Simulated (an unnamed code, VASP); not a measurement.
# Two plane-wave programs on BiTe

INCAR

```
SYSTEM = BiTe
ALGO     = Normal         ! electronic algorithm
EDIFF    = 1E-6           ! SCF threshold, eV
ENCUT    = 520            ! plane-wave cutoff, eV
GGA      = PE             ! functional
ISIF     = 2              ! what is computed and relaxed
ISMEAR   = 0              ! smearing method
LASPH    = .TRUE.         ! aspherical terms in the spheres
LCHARG   = .TRUE.         ! write CHGCAR
LELF     = .TRUE.         ! ELF
LREAL    = .FALSE.        ! projectors in reciprocal space
LVHAR    = .TRUE.       
LWAVE    = .FALSE.        ! write WAVECAR
NBANDS   = 18             ! bands
NELM     = 80             ! most SCF steps
PREC     = Accurate       ! precision mode
SIGMA    = 0.15           ! smearing width, eV
```

Contents of KPOINTS:

```
k-points
0
G
  14 14 14
  0 0 0
```

File POSCAR:

```
BiTe
1.0
    0.0000000000      2.8260328034      4.2390492051
    2.8260328034      0.0000000000      4.2390492051
    2.8260328034      2.8260328034      0.0000000000
Bi Te
1 1
Direct
    0.0000000000      0.0000000000      0.0000000000
    0.5000000000      0.5000000000      0.5000000000
```

Input for the unnamed code:

```yaml
crystal:
  lattice:
    - [0.0, 2.8260328034, 4.2390492051]
    - [2.8260328034, 0.0, 4.2390492051]
    - [2.8260328034, 2.8260328034, 0.0]
  atoms:
    - { symbol: Bi, position: [0.0, 0.0, 0.0] }
    - { symbol: Te, position: [0.5, 0.5, 0.5] }
basis:
  ecutwfc: 420
kpoints:
  mp_grid: { grid: [14, 14, 14] }
hamiltonian:
  xc: pbe
scf:
  occupations: { method: gaussian, width: 0.15 }
output:
  forces: true
  stress: true
  eigenvalues: true
  write_density: true
  write_potential: true
  elf: true
  volumetric_format: npy
```

Alike in both runs: task single point; functional PBE; k mesh 14 × 14 × 14; occupations gaussian, width 0.15 eV; no spin polarisation.

```csv
,VASP,unnamed code
version,VASP 6.6.1,unnamed code
potentials or method,"VASP PAW PBE potentials, release 64 (Bi_d, Te)","scalar-relativistic, plane waves, PAW"
plane-wave cutoff (eV),520,420
valence electrons in the cell,21,31
```

|  | VASP | unnamed code | unnamed code less VASP |
| --- | --- | --- | --- |
| gap on the k mesh at the Fermi level (eV) | none | none | - |
| pressure (GPa) | 15.4 | 15.4 | +0.04 |
| traceless stress, the component that is largest in VASP (GPa) | -16.52 | -16.53 | -0.011 |

A gap of «none» marks a metal or a gap that the smearing closes. With one functional, cell and mesh, what is left measures potentials, basis and numerics. VASP's potentials hold 21 valence electrons a cell and the unnamed code's 31, so a difference there can come from the potentials and not from the codes.

Spin-orbit coupling is off throughout.

Cost of the runs:

|  | unnamed code | VASP |
| --- | --- | --- |
| wall time | 22 s | not given |
| run on | 1 thread | 1 core |
| processor | Intel Xeon Platinum 8259CL (Skylake/Cascade Lake) | AMD EPYC 9R45 (Zen 5) |
| launch command | `dft run input.yaml --threads 1 --pin off --max-ram 2560MiB --backend cpu --events-out ev --progress --plain --runs-dir out` | `mpirun -np 1 vasp_std > vasp.out` |

Each run was timed once on a host shared with other jobs, which can slow it. A time includes anything else that the run computed. The unnamed code was a development build.
